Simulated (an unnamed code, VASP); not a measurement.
# One calculation of Te, two programs

```xyz
4
Lattice="4.0378 0.0000 0.0000 -2.0189 3.4969 0.0000 0.0000 0.0000 8.5206" Properties=species:S:1:pos:R:3 pbc="T T T"
Te    0.0000    0.0000    0.0000
Te    0.0000    0.0000    4.2603
Te    0.0000    2.3312    6.3905
Te    2.0189    1.1656    2.1302
```

Alike in both runs: functional PBEsol; k mesh 15 × 15 × 6; occupations gaussian, width 0.1 eV; no spin polarisation.

The unnamed code relaxed the structure, and its values are those at the end. VASP's run is a single point on that final structure, the one shown.

|  | VASP | unnamed code |
| --- | --- | --- |
| version | VASP 6.6.1 | unnamed code |
| potentials or method | VASP PAW PBE potentials, release 64 (Te) | scalar-relativistic, plane waves, PAW |
| plane-wave cutoff (eV) | 520 | 420 |
| valence electrons in the cell | 24 | 64 |

|  | VASP | unnamed code | unnamed code less VASP |
| --- | --- | --- | --- |
| gap on the k mesh at the Fermi level (eV) | none | none | - |
| pressure (GPa) | 0.0 | 0.0 | -0.03 |

VASP's potentials were made for PBE, not for PBEsol. A gap of «none» marks a metal or a gap that the smearing closes. With one functional, cell and mesh, what is left measures potentials, basis and numerics. VASP's potentials hold 24 valence electrons a cell and the unnamed code's 64, so a difference there can come from the potentials and not from the codes.

Neither program's run includes spin-orbit coupling.
